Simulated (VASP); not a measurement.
# Ta2O5 (I4/mmm) in VASP: notebook, part 2 of 2

VASP 6.6.1.

## 3. Single point, LDA

This run uses another cell than the first one, of 16.23 Å³/atom.

Input file INCAR:

```
SYSTEM = Ta2O5
  PREC = Accurate
  ENCUT = 600
  EDIFF = 1E-6
  ISMEAR = 0
  SIGMA = 0.05
  LREAL = .False.
  LASPH = .True.
  NELM = 120
  ALGO = Normal
  ISIF = 2
  LWAVE = .False.
  LCHARG = .False.
  GGA = CA
  NBANDS = 35
  GGA_COMPAT = .False.
```

Input file KPOINTS:

```
regular mesh
0
Gamma
  8 8 8
  0 0 0
```

Input file POSCAR:

```
Ta2O5
1.0
   -2.4203000000      2.4203000000      4.8474000000
    2.4203000000     -2.4203000000      4.8474000000
    2.4203000000      2.4203000000     -4.8474000000
Ta O
2 5
Direct
    0.1963721092      0.1963721092      0.0000000000
    0.8036278908      0.8036278908      0.0000000000
    0.0000000000      0.0000000000      0.0000000000
    0.5000000000      0.0000000000      0.0000000000
    0.0000000000      0.5000000000      0.0000000000
    0.0000000000      0.0000000000      0.5000000000
    0.5000000000      0.5000000000      0.5000000000
```

Potentials or basis: VASP PAW LDA potentials, release 64 (Ta_pv, O).

Command:

```sh
$ cat potpaw_LDA.64/Ta_pv/POTCAR potpaw_LDA.64/O/POTCAR > POTCAR
$ mpirun -np 1 vasp_std > vasp.out
```

OUTCAR:

```text
SYSTEM = Ta2O5
   PREC = Accurate
   ENCUT = 600
   EDIFF = 1E-6
   ISMEAR = 0
   LREAL = .False.
   LASPH = .True.
   NELM = 120
   ISIF = 2
   GGA = CA

 ion  position               nearest neighbor table
   1  0.196  0.196  0.000-   4 1.79   5 1.79   7 1.79   6 1.79   3 1.90   2 3.58   2 3.58   2 3.58
                             2 3.58
   2  0.804  0.804  0.000-   4 1.79   5 1.79   6 1.79   7 1.79   3 1.90   1 3.58   1 3.58   1 3.58
                             1 3.58
   3  0.000  0.000  0.000-   1 1.90   2 1.90
   4  0.500  0.000  0.000-   1 1.79   2 1.79
   5  0.000  0.500  0.000-   1 1.79   2 1.79
   6  0.000  0.000  0.500-   1 1.79   2 1.79
   7  0.500  0.500  0.500-   2 1.79   1 1.79

  LATTYP: Found a body centered tetragonal cell.
 ALAT       =     4.8406000000
 C/A-ratio  =     2.0028095691

  Lattice vectors:

 A1 = (  -2.4203000000,   2.4203000000,   4.8474000000)
 A2 = (   2.4203000000,  -2.4203000000,   4.8474000000)
[... 187 lines left out ...]

 val. band max:        0.7082146961   @ k =  -0.1250  -0.1250   0.1250
 cond. band min:       2.3666165763   @ k =   0.0000   0.0000   0.0000
 fundamental gap:      1.6584018802
 Fermi energy:         0.9941613770

 k-point     1 :       0.0000    0.0000    0.0000
  band No.  band energies     occupation
      1     -33.9757      2.00000
      2     -33.9757      2.00000
      3     -33.6931      2.00000
      4     -33.6866      2.00000
      5     -33.6866      2.00000
      6     -33.5687      2.00000
[... 901 lines left out ...]
     34       7.3852      0.00000
     35       7.7834      0.00000

 [... further k-points ...]

------------------------ aborting loop because EDIFF is reached ----------------------------------------

  FORCE on cell =-STRESS in cart. coord.  units (eV):
  Direction    XX          YY          ZZ          XY          YZ          ZX
  --------------------------------------------------------------------------------------
  -------------------------------------------------------------------------------------
  Total       36.8123059     36.8123059      6.1443114      0.0000000     -0.0000000      0.0000000
  in kB      519.2737314    519.2737314     86.6715477      0.0000000     -0.0000000      0.0000000
  external PRESSURE =     375.0730035 kB  Pullay stress =       0.0000000 kB

 VOLUME and BASIS-vectors are now :
 -----------------------------------------------------------------------------
  energy-cutoff  :      600.00
  volume of cell :      113.58
      direct lattice vectors                 reciprocal lattice vectors
    -2.420300000  2.420300000  4.847400000     0.000000000  0.206585960  0.103148079
     2.420300000 -2.420300000  4.847400000     0.206585960  0.000000000  0.103148079
     2.420300000  2.420300000 -4.847400000     0.206585960  0.206585960  0.000000000

 POSITION                                       TOTAL-FORCE (eV/Angst)
 -----------------------------------------------------------------------------------
      0.00000      0.00000      1.90379        -0.000000     -0.000000     -6.967283
      0.00000      0.00000      7.79101         0.000000      0.000000      6.967283
      0.00000      0.00000      0.00000         0.000000      0.000000     -0.000000
     -1.21015      1.21015      2.42370         0.000000      0.000000     -0.000000
      1.21015     -1.21015      2.42370         0.000000      0.000000     -0.000000
      1.21015      1.21015     -2.42370         0.000000      0.000000     -0.000000
      1.21015      1.21015      2.42370         0.000000      0.000000     -0.000000
 -----------------------------------------------------------------------------------
    total drift:                                0.000000      0.000000     -0.000000

  FREE ENERGIE OF THE ION-ELECTRON SYSTEM (eV)
  ---------------------------------------------------
  free  energy   TOTEN  =       -70.3081361067 eV

  energy  without entropy=      -70.3081361067  energy(sigma->0) =      -70.30813611
```

stdout:

```text
POSCAR found type information on POSCAR TaO
 POSCAR found :  2 types and       7 ions
 scaLAPACK will be used
 LDA part: xc-table for (Slater(with rela. corr.)+CA(PZ))
 , standard interpolation
 POSCAR, INCAR and KPOINTS ok, starting setup
 FFT: planning ... GRIDC
 FFT: planning ... GRID_SOFT
 FFT: planning ... GRID
 WAVECAR not read
 entering main loop
```

Run time: 6.1 min. Hardware: 1 thread of Oxide Virtual Turin-like, shared host; peak memory 0.37 GiB.

Results:

```
Free energy            : -70.3081 eV
Pressure               : 37.5 GPa
Largest force          : 6.967 eV/Å
Band gap on the k mesh : 1.66 eV
```

Forces in eV/Å, atoms in the order of the input:
```
Ta   0.000  0.000 -6.967
Ta   0.000  0.000  6.967
O    0.000  0.000  0.000
O    0.000  0.000  0.000
O    0.000  0.000  0.000
O    0.000  0.000  0.000
O    0.000  0.000  0.000
```

Caveat: the stress differs along the axes, from 9 to 52 GPa; spin-orbit coupling is left out, which moves the levels of the heavy elements; forces of over 1 eV/Å act on the atoms, so gaps and moduli don't describe the material at rest. A k mesh can miss the band edges.

## 4. Single point, LDA

This run uses another cell than the first one, of 16.21 Å³/atom.

Input file INCAR:

```
SYSTEM = Ta2O5
  PREC = Accurate
  ENCUT = 600
  EDIFF = 1E-6
  ISMEAR = 0
  SIGMA = 0.05
  LREAL = .FALSE.
  LASPH = .TRUE.
  NELM = 120
  ALGO = Normal
  ISIF = 2
  LWAVE = .FALSE.
  LCHARG = .FALSE.
  GGA = CA
  NBANDS = 35
  GGA_COMPAT = .FALSE.
```

Input file KPOINTS:

```
Automatic mesh
0
G
  8 8 8
  0 0 0
```

Edit POSCAR of step 3 so:

```diff
@@ -2,5 +2,5 @@
 1.0
-   -2.4203000000      2.4203000000      4.8474000000
-    2.4203000000     -2.4203000000      4.8474000000
-    2.4203000000      2.4203000000     -4.8474000000
+   -2.4810000000      2.4810000000      4.6090000000
+    2.4810000000     -2.4810000000      4.6090000000
+    2.4810000000      2.4810000000     -4.6090000000
 Ta O
```

Potentials or basis: VASP PAW LDA potentials, release 64 (Ta_pv, O).

Command:

```sh
$ cat potpaw_LDA.64/Ta_pv/POTCAR potpaw_LDA.64/O/POTCAR > POTCAR
$ mpirun -np 1 vasp_std > vasp.out
```

OUTCAR:

```text
SYSTEM = Ta2O5
   PREC = Accurate
   ENCUT = 600
   EDIFF = 1E-6
   ISMEAR = 0
   LREAL = .FALSE.
   LASPH = .TRUE.
   NELM = 120
   ISIF = 2
   GGA = CA

 ion  position               nearest neighbor table
   1  0.196  0.196  0.000-   3 1.81   4 1.82   5 1.82   7 1.82   6 1.82
   2  0.804  0.804  0.000-   3 1.81   4 1.82   5 1.82   6 1.82   7 1.82
   3  0.000  0.000  0.000-   1 1.81   2 1.81
   4  0.500  0.000  0.000-   1 1.82   2 1.82
   5  0.000  0.500  0.000-   1 1.82   2 1.82
   6  0.000  0.000  0.500-   1 1.82   2 1.82
   7  0.500  0.500  0.500-   2 1.82   1 1.82

  LATTYP: Found a body centered tetragonal cell.
 ALAT       =     4.9620000000
 C/A-ratio  =     1.8577186618

  Lattice vectors:

 A1 = (  -2.4810000000,   2.4810000000,   4.6090000000)
 A2 = (   2.4810000000,  -2.4810000000,   4.6090000000)
 A3 = (   2.4810000000,   2.4810000000,  -4.6090000000)

Analysis of symmetry for initial positions (statically):
=====================================================================
 Subroutine PRICEL returns:
 Original cell was already a primitive cell.

 Routine SETGRP: Setting up the symmetry group for a
 body centered tetragonal supercell.

 Subroutine GETGRP returns: Found 16 space group operations
 (whereof 16 operations were pure point group operations)
 out of a pool of 16 trial point group operations.

The static configuration has the point symmetry D_4h.

Analysis of symmetry for dynamics (positions and initial velocities):
=====================================================================
 Subroutine PRICEL returns:
 Original cell was already a primitive cell.

 Routine SETGRP: Setting up the symmetry group for a
 body centered tetragonal supercell.

 Subroutine GETGRP returns: Found 16 space group operations
 (whereof 16 operations were pure point group operations)
 out of a pool of 16 trial point group operations.

The dynamic configuration has the point symmetry D_4h.

[... 131 lines left out ...]
  Thomas-Fermi vector in A             =   2.395550
   LORBIT       =      0    0 simple, 1 ext, 2 COOP (PROOUT), +10 PAW based schemes
   GGA     = CA    functional components
   LHFCALC =     F    Hartree Fock is set to
   AEXX    =    0.0000 exact exchange contribution
   IVDW    =     0    specifies the selected vdW correction
   LEPSILON=     F    determine dielectric tensor
   LRPA    =     F    only Hartree local field effects (RPA)
 non-spin polarized calculation
 Gauss-broadening in eV      SIGMA  =   0.05
  energy-cutoff  :      600.00
  volume of cell :      113.48
 maximum number of plane-waves:      3808
 NGX is ok and might be reduce to    48

 number of electron      51.9999989 magnetization

 Free energy of the ion-electron system (eV)
  ---------------------------------------------------
  ext. energy  EPLUGINS =         0.00000000
  ---------------------------------------------------
  free energy    TOTEN  =       -71.35342629 eV

  energy without entropy =      -71.35342629  energy(sigma->0) =      -71.35342629

 E-fermi :   0.9757     XC(G=0):  -9.2306

 val. band max:        0.7074872198   @ k =   0.0000   0.0000   0.0000
 cond. band min:       2.3912091079   @ k =   0.0000   0.0000   0.0000
 fundamental gap:      1.6837218881
 Fermi energy:         0.9756595425

 k-point     1 :       0.0000    0.0000    0.0000
  band No.  band energies     occupation
      1     -33.9780      2.00000
      2     -33.8652      2.00000
      3     -33.8652      2.00000
      4     -33.7852      2.00000
      5     -33.6341      2.00000
      6     -33.6341      2.00000
[... 901 lines left out ...]
     34       7.2369      0.00000
     35       7.6474      0.00000

 [... further k-points ...]

------------------------ aborting loop because EDIFF is reached ----------------------------------------

  FORCE on cell =-STRESS in cart. coord.  units (eV):
  Direction    XX          YY          ZZ          XY          YZ          ZX
  --------------------------------------------------------------------------------------
  -------------------------------------------------------------------------------------
  Total       26.3323120     26.3323120     15.0859783      0.0000000     -0.0000000      0.0000000
  in kB      371.7742850    371.7742850    212.9922652      0.0000000     -0.0000000      0.0000000
  external PRESSURE =     318.8469451 kB  Pullay stress =       0.0000000 kB

 VOLUME and BASIS-vectors are now :
 -----------------------------------------------------------------------------
  energy-cutoff  :      600.00
  volume of cell :      113.48
      direct lattice vectors                 reciprocal lattice vectors
    -2.481000000  2.481000000  4.609000000     0.000000000  0.201531640  0.108483402
     2.481000000 -2.481000000  4.609000000     0.201531640  0.000000000  0.108483402
     2.481000000  2.481000000 -4.609000000     0.201531640  0.201531640  0.000000000

 POSITION                                       TOTAL-FORCE (eV/Angst)
 -----------------------------------------------------------------------------------
      0.00000      0.00000      1.81016         0.000000      0.000000     -1.527182
      0.00000      0.00000      7.40784        -0.000000     -0.000000      1.527182
      0.00000      0.00000      0.00000        -0.000000     -0.000000     -0.000000
     -1.24050      1.24050      2.30450        -0.000000     -0.000000     -0.000000
      1.24050     -1.24050      2.30450        -0.000000     -0.000000     -0.000000
      1.24050      1.24050     -2.30450        -0.000000     -0.000000     -0.000000
      1.24050      1.24050      2.30450        -0.000000     -0.000000     -0.000000
 -----------------------------------------------------------------------------------
    total drift:                                0.000000      0.000000     -0.000000

  FREE ENERGIE OF THE ION-ELECTRON SYSTEM (eV)
  ---------------------------------------------------
  free  energy   TOTEN  =       -71.3534262910 eV

  energy  without entropy=      -71.3534262910  energy(sigma->0) =      -71.35342629
```

Wall time 4.6 min (1 thread of Oxide Virtual Turin-like, shared host); peak memory 0.37 GiB.

Results:

```
Free energy            : -71.3534 eV
Pressure               : 31.9 GPa
Largest force          : 1.527 eV/Å
Band gap on the k mesh : 1.68 eV
```

Forces on the atoms (eV/Å):
```
Ta   0.000  0.000 -1.527
Ta   0.000  0.000  1.527
O    0.000  0.000  0.000
O    0.000  0.000  0.000
O    0.000  0.000  0.000
O    0.000  0.000  0.000
O    0.000  0.000  0.000
```

Stress tensor (GPa, compression positive):
```
37.18  0.00  0.00
 0.00 37.18  0.00
 0.00  0.00 21.30
```

Caveat: the stress differs along the axes, from 21 to 37 GPa; spin-orbit coupling is left out, which moves the levels of the heavy elements; forces of over 1 eV/Å act on the atoms, so gaps and moduli don't describe the material at rest. A k mesh can miss the band edges.

## 5. Single point, LDA

This run uses another cell than the first one, of 16.49 Å³/atom.

Input file INCAR:

```
PREC = Accurate ; ENCUT = 600
EDIFF = 1E-6 ; ISMEAR = 0
SIGMA = 0.05 ; LREAL = F
LASPH = T ; NELM = 120
ALGO = Normal ; ISIF = 2
LWAVE = F ; LCHARG = F
NBANDS = 35 ; GGA_COMPAT = F
```

Input file KPOINTS:

```
regular mesh
0
Gamma
  8 8 8
```

Edit POSCAR of step 4 so:

```diff
@@ -2,5 +2,5 @@
 1.0
-   -2.4810000000      2.4810000000      4.6090000000
-    2.4810000000     -2.4810000000      4.6090000000
-    2.4810000000      2.4810000000     -4.6090000000
+   -2.4203000000      2.4203000000      4.9268500000
+    2.4203000000     -2.4203000000      4.9268500000
+    2.4203000000      2.4203000000     -4.9268500000
 Ta O
```

Command:

```sh
$ cat potpaw_LDA.64/Ta_pv/POTCAR potpaw_LDA.64/O/POTCAR > POTCAR
$ mpirun -np 1 vasp_std > vasp.out
```

It took 6.4 min on 1 thread of Oxide Virtual Turin-like, shared host; peak memory 0.37 GiB.

The run converged. Its results:

* Free energy: -70.3842 eV
* Pressure: 34.1 GPa
* Largest force: 7.596 eV/Å
* Band gap on the k mesh: 1.64 eV

Forces in eV/Å, atoms in the order of the input:
```
Ta   0.000  0.000 -7.596
Ta   0.000  0.000  7.596
O    0.000  0.000  0.000
O    0.000  0.000  0.000
O    0.000  0.000  0.000
O    0.000  0.000  0.000
O    0.000  0.000  0.000
```

Stress tensor (GPa, compression positive):
```
49.25  0.00  0.00
 0.00 49.25  0.00
 0.00  0.00  3.84
```

Levels at points of the mesh, in eV from the valence-band top:
```tsv
k point	band 23	band 24	band 25	band 26	band 27	band 28	band 29	band 30
(0.00, 0.00, 0.00)	-1.92	-1.43	-1.43	0.00	1.64	2.26	2.42	2.42
(0.50, 0.00, 0.00)	-2.72	-2.40	-1.12	-1.08	3.70	4.66	4.68	4.75
(0.50, 0.50, 0.00)	-3.03	-2.49	-2.18	-2.17	2.32	4.10	4.33	5.77
(0.50, 0.50, 0.50)	-1.94	-1.54	-1.54	0.00	1.77	4.18	4.18	4.68
```

Caveat: the stress differs along the axes, from 4 to 49 GPa; spin-orbit coupling is left out, which moves the levels of the heavy elements; forces of over 1 eV/Å act on the atoms, so gaps and moduli don't describe the material at rest.

## 6. The runs side by side

```tsv
cell	gap on the mesh (eV)	pressure (GPa)	largest force (eV/Å)
a = 5.730 Å, angles 128.7, 128.7, 75.5°, 7 atoms	1.70	36.1	0.18
a = 5.934 Å, angles 131.9, 131.9, 70.5°, 7 atoms	1.66	37.5	6.97
a = 5.793 Å, angles 129.3, 129.3, 74.6°, 7 atoms	1.68	31.9	1.53
a = 5.999 Å, angles 132.4, 132.4, 69.6°, 7 atoms	1.64	34.1	7.60
```

Alike in all rows: task single point; level LDA; potentials or basis VASP PAW LDA potentials, release 64 (Ta_pv, O); no spin polarisation; k mesh 8 × 8 × 8; cutoff (eV) 600; smearing gaussian 0.05 eV.

Caveats: spin-orbit coupling is left out, which moves the levels of the heavy elements; forces of over 1 eV/Å act on the atoms, so gaps and moduli don't describe the material at rest (at least some runs); the stress differs along the axes, from 29 to 40 GPa (at least some runs); the stress differs along the axes, from 9 to 52 GPa (at least some runs); the stress differs along the axes, from 21 to 37 GPa (at least some runs); the stress differs along the axes, from 4 to 49 GPa (at least some runs).

Total energies depend on the potentials used, so only differences within one code and one set of settings carry meaning.
